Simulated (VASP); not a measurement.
# Mn (Fm-3m) in VASP: a series of runs, part 2 of 2

VASP 6.6.1. Earlier steps stand in the parts before.

### Step 5. Single point, r2SCAN (volume scaled by 1.08)

The input, POSCAR:

```
Mn
1.0
    0.0000000000      1.7808964807      1.7808964807
    1.7808964807      0.0000000000      1.7808964807
    1.7808964807      1.7808964807      0.0000000000
Mn
1
Direct
    0.0000000000      0.0000000000      0.0000000000
```

The input, INCAR.step1:

```
PREC = Accurate
ENCUT = 520
ISMEAR = -1
SIGMA = 0.1
LREAL = F
LASPH = T
NELM = 100
NBANDS = 12
GGA = PE
ALGO = Normal
EDIFF = 1E-4
LWAVE = T
LCHARG = F
```

The input, INCAR.step2:

```
PREC = Accurate
ENCUT = 520
EDIFF = 1E-6
ISMEAR = -1
SIGMA = 0.1
LREAL = F
LASPH = T
NELM = 100
ALGO = Normal
ISIF = 2
LWAVE = F
LCHARG = T
METAGGA = R2SCAN
LMIXTAU = T
LELF = T
LVHAR = T
NBANDS = 12
ISTART = 1
```

The input, KPOINTS:

```
regular mesh
0
Gamma
  17 17 17
```

On the command line:

```sh
> cat potpaw_PBE.64/Mn_pv/POTCAR > POTCAR
> cp INCAR.step1 INCAR
> mpirun -np 1 vasp_std > vasp.out
> cp INCAR.step2 INCAR
> mpirun -np 1 vasp_std > vasp.out
```

Run time: 2.6 min. Hardware: 1 thread of AMD EPYC 7R43 (Zen 3), shared host; peak memory 0.1 GiB.

Results (log left out):

| Quantity | Value |
| --- | --- |
| Free energy | -14.2255 eV |
| Pressure | -19.5 GPa |

Levels at points of the mesh, in eV from the Fermi level:
| k point | band 5 | band 6 | band 7 | band 8 | band 9 | band 10 |
| --- | --- | --- | --- | --- | --- | --- |
| (0.00, 0.00, 0.00) | -1.19 | -1.19 | -1.19 | 0.60 | 0.60 | 21.67 |

Caveat: the PAW data sets were made with another functional, which shifts forces and pressure a little; the run has no spin polarisation.

### Step 6. Single point, r2SCAN (volume scaled by 1.12)

The input, POSCAR:

```
Mn
1.0
    0.0000000000      1.8026168711      1.8026168711
    1.8026168711      0.0000000000      1.8026168711
    1.8026168711      1.8026168711      0.0000000000
Mn
1
Direct
    0.0000000000      0.0000000000      0.0000000000
```

The input, INCAR.step1:

```
ALGO = Normal
EDIFF = 1E-4
ENCUT = 520
GGA = PE
ISMEAR = -1
LASPH = T
LCHARG = F
LREAL = F
LWAVE = T
NBANDS = 12
NELM = 100
PREC = Accurate
SIGMA = 0.1
```

The input, INCAR.step2:

```
ALGO = Normal
EDIFF = 1E-6
ENCUT = 520
ISIF = 2
ISMEAR = -1
ISTART = 1
LASPH = T
LCHARG = T
LELF = T
LMIXTAU = T
LREAL = F
LVHAR = T
LWAVE = F
METAGGA = R2SCAN
NBANDS = 12
NELM = 100
PREC = Accurate
SIGMA = 0.1
```

The input, KPOINTS:

```
k-points
0
Gamma
  17 17 17
```

Potentials or basis: VASP PAW PBE potentials, release 64 (Mn_pv).

On the command line:

```sh
> cat potpaw_PBE.64/Mn_pv/POTCAR > POTCAR
> cp INCAR.step1 INCAR
> mpirun -np 1 vasp_std > vasp.out
> cp INCAR.step2 INCAR
> mpirun -np 1 vasp_std > vasp.out
```

OUTCAR:

```text
EDIFF = 1E-6
   ENCUT = 520
   ISIF = 2
   ISMEAR = -1
   ISTART = 1
   LASPH = T
   LREAL = F
   METAGGA = R2SCAN
   NELM = 100
   PREC = Accurate

 ion  position               nearest neighbor table
   1  0.000  0.000  0.000-

  LATTYP: Found a face centered cubic cell.
 ALAT       =     3.6052337422

  Lattice vectors:

 A1 = (   0.0000000000,   1.8026168711,   1.8026168711)
 A2 = (   1.8026168711,   0.0000000000,   1.8026168711)
 A3 = (   1.8026168711,   1.8026168711,   0.0000000000)

Analysis of symmetry for initial positions (statically):
=====================================================================
 Subroutine PRICEL returns:
 Original cell was already a primitive cell.

 Routine SETGRP: Setting up the symmetry group for a
 face centered cubic supercell.

 Subroutine GETGRP returns: Found 48 space group operations
 (whereof 48 operations were pure point group operations)
 out of a pool of 48 trial point group operations.

The static configuration has the point symmetry O_h .

Analysis of symmetry for dynamics (positions and initial velocities):
=====================================================================
 Subroutine PRICEL returns:
 Original cell was already a primitive cell.

 Routine SETGRP: Setting up the symmetry group for a
 face centered cubic supercell.

 Subroutine GETGRP returns: Found 48 space group operations
 (whereof 48 operations were pure point group operations)
 out of a pool of 48 trial point group operations.

The dynamic configuration has the point symmetry O_h .

 Subroutine INISYM returns: Found 48 space group operations
 (whereof 48 operations are pure point group operations),
 and found     1 'primitive' translations

----------------------------------------------------------------------------------------

                                     Primitive cell

  volume of cell :      11.7149

  direct lattice vectors                    reciprocal lattice vectors
     0.000000000  1.802616871  1.802616871    -0.277374526  0.277374526  0.277374526
     1.802616871  0.000000000  1.802616871     0.277374526 -0.277374526  0.277374526
     1.802616871  1.802616871  0.000000000     0.277374526  0.277374526 -0.277374526

  length of vectors
     2.549285227  2.549285227  2.549285227     0.480426772  0.480426772  0.480426772

  position of ions in fractional coordinates (direct lattice)
     0.000000000  0.000000000  0.000000000

  ion indices of the primitive-cell ions
   primitive index   ion index
                 1           1

----------------------------------------------------------------------------------------

 KPOINTS: k-points

Automatic generation of k-mesh.
 Grid dimensions read from file:
 generate k-points for:   17   17   17

 Generating k-lattice:

  Cartesian coordinates                     Fractional coordinates (reciprocal lattice)
    -0.016316149  0.016316149  0.016316149     0.058823529  0.000000000  0.000000000
     0.016316149 -0.016316149  0.016316149     0.000000000  0.058823529  0.000000000
     0.016316149  0.016316149 -0.016316149     0.000000000  0.000000000  0.058823529

  Length of vectors
     0.028260398  0.028260398  0.028260398

  Shift w.r.t. Gamma in fractional coordinates (k-lattice)
     0.000000000  0.000000000  0.000000000

 Subroutine IBZKPT returns following result:
 ===========================================

 Found    165 irreducible k-points:

 Following reciprocal coordinates:
            Coordinates               Weight
  0.000000  0.000000  0.000000      1.000000
  0.058824  0.000000  0.000000      8.000000
  0.117647  0.000000  0.000000      8.000000
  0.176471  0.000000  0.000000      8.000000
  0.235294  0.000000  0.000000      8.000000
  0.294118  0.000000  0.000000      8.000000
[... 16 lines left out ...]
 -0.176471  0.058824  0.000000     24.000000
 -0.117647  0.058824  0.000000     24.000000
 [... further k-points ...]
   k-points           NKPTS =    165   k-points in BZ     NKDIM =    165   number of bands    NBANDS=     12
   number of dos      NEDOS =    301   number of ions     NIONS =      1
   total plane-waves  NPLWV =   8000
   dimension x,y,z NGX =    20 NGY =   20 NGZ =   20
   dimension x,y,z NGXF=    40 NGYF=   40 NGZF=   40
   ions per type =               1
   NGX,Y,Z   is equivalent  to a cutoff of  13.04, 13.04, 13.04 a.u.
   NGXF,Y,Z  is equivalent  to a cutoff of  26.09, 26.09, 26.09 a.u.
 SYSTEM =  unknown system
   PREC   = accura    normal or accurate (medium, high low for compatibility)
   ISTART =      1    job   : 0-new  1-cont  2-samecut
   ICHARG =      0    charge: 1-file 2-atom 10-const
   ISPIN  =      1    spin polarized calculation?
   LNONCOLLINEAR =      F non collinear calculations
   LSORBIT =      F    spin-orbit coupling
   LASPH  =      T    aspherical Exc in radial PAW
   ENCUT  =  520.0 eV  38.22 Ry    6.18 a.u.   4.74  4.74  4.74*2*pi/ulx,y,z
   NELM   =    100;   NELMIN=  2; NELMDL=  0     # of ELM steps
   EDIFF  = 0.1E-05   stopping-criterion for ELM
   LREAL  =      F    real-space projection
   EDIFFG = 0.1E-04   stopping-criterion for IOM
   NSW    =      0    number of steps for IOM
   IBRION =     -1    ionic relax: 0-MD 1-quasi-New 2-CG
   NFREE  =      0    steps in history (QN), initial steepest desc. (CG)
   ISIF   =      2    stress and relaxation
   ISYM   =      2    0-nonsym 1-usesym 2-fastsym
   POTIM  = 0.5000    time-step for ionic-motion
   TEBEG  =    0.0;   TEEND  =   0.0 temperature during run
   PSTRESS=    0.0 pullay stress
   NELECT =      13.0000    total number of electrons
   NUPDOWN=      -1.0000    fix difference up-down
   EMIN   =  10.00;   EMAX   =-10.00  energy-range for DOS
   EFERMI =   0.00;   METHOD = LEGACY
   ISMEAR =    -1;   SIGMA  =   0.10  broadening in eV -4-tet -1-fermi 0-gaus
   EFERMI_NEDOS =   21; number of points for ismear=-14 and -15
   IALGO  =     38    algorithm
   IMIX   =      4    mixing-type and parameters
     AMIX     =   0.40;   BMIX     =  1.00
     AMIX_MAG =   1.60;   BMIX_MAG =  1.00
  volume/ion in A,a.u.               =      11.71        79.06
  Fermi-wavevector in a.u.,A,eV,Ry     =   1.694894  3.202885 39.084985  2.872665
  Thomas-Fermi vector in A             =   2.776036
   LORBIT       =      0    0 simple, 1 ext, 2 COOP (PROOUT), +10 PAW based schemes
   METAGGA = R2SCAN    functional components
   LHFCALC =     F    Hartree Fock is set to
   AEXX    =    0.0000 exact exchange contribution
   IVDW    =     0    specifies the selected vdW correction
   LEPSILON=     F    determine dielectric tensor
   LRPA    =     F    only Hartree local field effects (RPA)
 non-spin polarized calculation
  energy-cutoff  :      520.00
  volume of cell :       11.71
 maximum number of plane-waves:       331
   NGX =  9   NGY =  9   NGZ =  9

 number of electron      13.0000012 magnetization

 Free energy of the ion-electron system (eV)
  ---------------------------------------------------
  ext. energy  EPLUGINS =         0.00000000
  ---------------------------------------------------
  free energy    TOTEN  =       -14.16511822 eV

  energy without entropy =      -14.11524909  energy(sigma->0) =      -14.14018366

 E-fermi :   9.2496     XC(G=0): -14.8214

 val. band max:        9.2254429942   @ k =   0.4118   0.2353   0.1176
 cond. band min:       9.2496473674   @ k =   0.4118   0.2353   0.0588
 fundamental gap:      0.0242043733
 Fermi energy:         9.2496412726

 k-point     1 :       0.0000    0.0000    0.0000
  band No.  band energies     occupation
      1     -40.2845      2.00000
      2     -40.2845      2.00000
      3     -40.2843      2.00000
      4       0.7669      2.00000
      5       8.1192      1.99998
      6       8.1192      1.99998
      7       8.1192      1.99998
      8       9.8269      0.00621
      9       9.8269      0.00621
     10      30.6702      0.00000
     11      36.4293      0.00000
     12      36.4295      0.00000

 k-point     2 :       0.0588    0.0000    0.0000
  band No.  band energies     occupation
      1     -40.3051      2.00000
      2     -40.2872      2.00000
      3     -40.2871      2.00000
      4       0.9100      2.00000
      5       8.0607      1.99999
      6       8.1615      1.99996
      7       8.1616      1.99996
      8       9.8050      0.00772
      9       9.8050      0.00772
     10      30.6232      0.00000
     11      34.9662      0.00000
     12      36.3865      0.00000
[... 316 lines left out ...]
 k-point    24 :      -0.1176    0.0588    0.0000
  band No.  band energies     occupation
      1     -40.3998      2.00000
      2     -40.3142      2.00000
      3     -40.2944      2.00000
      4       1.6458      2.00000
      5       7.7742      2.00000
      6       8.3518      1.99975
      7       8.3600      1.99973
      8       9.5987      0.05915
      9       9.8714      0.00398
     10      29.6797      0.00000
     11      31.8904      0.00000
     12      35.2388      0.00000

 [... further k-points ...]
[... 5 lines left out ...]
  --------------------------------------------------------------------------------------
  -------------------------------------------------------------------------------------
  Total       -1.9520621     -1.9520621     -1.9520621     -0.0000000      0.0000000     -0.0000000
  in kB     -266.9708988   -266.9708988   -266.9708988     -0.0000000      0.0000000     -0.0000000
  external PRESSURE =    -266.9708988 kB  Pullay stress =       0.0000000 kB

 VOLUME and BASIS-vectors are now :
 -----------------------------------------------------------------------------
  energy-cutoff  :      520.00
  volume of cell :       11.71
      direct lattice vectors                 reciprocal lattice vectors
     0.000000000  1.802616871  1.802616871    -0.277374526  0.277374526  0.277374526
     1.802616871  0.000000000  1.802616871     0.277374526 -0.277374526  0.277374526
     1.802616871  1.802616871  0.000000000     0.277374526  0.277374526 -0.277374526

 POSITION                                       TOTAL-FORCE (eV/Angst)
 -----------------------------------------------------------------------------------
      0.00000      0.00000      0.00000         0.000000     -0.000000     -0.000000
 -----------------------------------------------------------------------------------
    total drift:                               -0.000000     -0.000000     -0.000000

  FREE ENERGIE OF THE ION-ELECTRON SYSTEM (eV)
  ---------------------------------------------------
  free  energy   TOTEN  =       -14.1651182244 eV

  energy  without entropy=      -14.1152490943  energy(sigma->0) =      -14.14018366
```

Wall time 2.7 min (1 thread of AMD EPYC 7R43 (Zen 3), shared host); peak memory 0.11 GiB.

Results:

```
Free energy : -14.1651 eV
Pressure    : -26.7 GPa
```

Levels at points of the mesh, in eV from the Fermi level:
```tsv
k point	band 5	band 6	band 7	band 8	band 9	band 10
(0.00, 0.00, 0.00)	-1.13	-1.13	-1.13	0.58	0.58	21.42
```

Caveat: the PAW data sets were made with another functional, which shifts forces and pressure a little; the run has no spin polarisation. Spin polarisation is off, so any magnetic state and its effect on volume and gap are missing.

### Step 7. Summary

| cell | gap on the mesh (eV) | pressure (GPa) |
| --- | --- | --- |
| a = 2.422 Å, angles 60.0°, 1 atom | none | 14.2 |
| a = 2.455 Å, angles 60.0°, 1 atom | none | 0.3 |
| a = 2.487 Å, angles 60.0°, 1 atom | none | -10.7 |
| a = 2.519 Å, angles 60.0°, 1 atom | none | -19.5 |
| a = 2.549 Å, angles 60.0°, 1 atom | none | -26.7 |

Alike in all rows: task single point; level r2SCAN; potentials or basis VASP PAW PBE potentials, release 64 (Mn_pv); no spin polarisation; k mesh 17 × 17 × 17; cutoff (eV) 520; smearing fermi-dirac 0.1 eV.

Caveats: the PAW data sets were made with another functional, which shifts forces and pressure a little; the run has no spin polarisation.

Absolute energies hang on the potentials; compare differences alone.
